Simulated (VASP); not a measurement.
Set up this calculation in VASP 6.6.1, as the native input.

```yaml
Task: single point
Functional: PBE
Potentials_or_basis: VASP PAW PBE potentials, release 64 (Dy_3, Be, O), 4f in core
Cutoff: 600 eV
k_mesh: 4 × 4 × 4
Occupations: gaussian, width 0.1 eV
Spin: no spin polarisation
Dipole_correction: no
Mended: yes
Further_INCAR_settings: ALGO = Normal; EDIFF = 1e-06; NBANDS = 24
```

The structure of Dy2Be3O lies in POSCAR:

```
Dy2Be3O
1.0
    4.8337265829      0.0000000000      0.0000000000
    0.0000000000      4.8337265829      0.0000000000
    0.0000000000      0.0000000000      5.7585615476
Dy Be O
2 3 1
Direct
    0.0000000000      0.5000000000      0.0000000000
    0.5000000000      0.0000000000      0.0000000000
    0.0000000000      0.5000000000      0.5000000000
    0.5000000000      0.0000000000      0.5000000000
    0.0000000000      0.0000000000      0.0000000000
    0.5000000000      0.5000000000      0.0000000000
```

The cell was built from a structure type or drawn by symmetry, and may not be a known phase.

One way to write it, as run:

INCAR

```
SYSTEM = Dy2Be3O
ALGO     = Normal         ! electronic algorithm
EDIFF    = 1E-6           ! SCF threshold, eV
ENCUT    = 600            ! plane-wave cutoff, eV
GGA      = PE             ! functional
GGA_COMPAT= .False.      
ISIF     = 2              ! what is computed and relaxed
ISMEAR   = 0              ! smearing method
LASPH    = .True.         ! aspherical terms in the spheres
LCHARG   = .False.        ! write CHGCAR
LMAXMIX  = 6              ! l up to which the mixer works
LREAL    = .False.        ! projectors in reciprocal space
LWAVE    = .False.        ! write WAVECAR
NBANDS   = 24             ! bands
NELM     = 200            ! most SCF steps
PREC     = Accurate       ! precision mode
SIGMA    = 0.1            ! smearing width, eV
```

KPOINTS

```
k-points
0
Gamma
  4 4 4
  0 0 0
```

Potentials or basis: VASP PAW PBE potentials, release 64 (Dy_3, Be, O), 4f in core.

Command:

```console
$ cat potpaw_PBE.64/Dy_3/POTCAR potpaw_PBE.64/Be/POTCAR potpaw_PBE.64/O/POTCAR > POTCAR
$ mpirun -np 1 vasp_std > vasp.out
```

It gave:

| Quantity | Value |
| --- | --- |
| Pressure | 0.3 GPa |
| Band gap on the k mesh | zero (bands 15 and 16 overlap by 1.36 eV) |

Caveat: spin-orbit coupling is left out, which moves the levels of the heavy elements; the 4f electrons are frozen in the core, so they carry no moment and show no levels; the run has no spin polarisation.

Wall time 34 s on 1 thread of Intel(R) Xeon(R) 6975P-C (Granite Rapids) (shared host), peak memory 0.29 GiB.
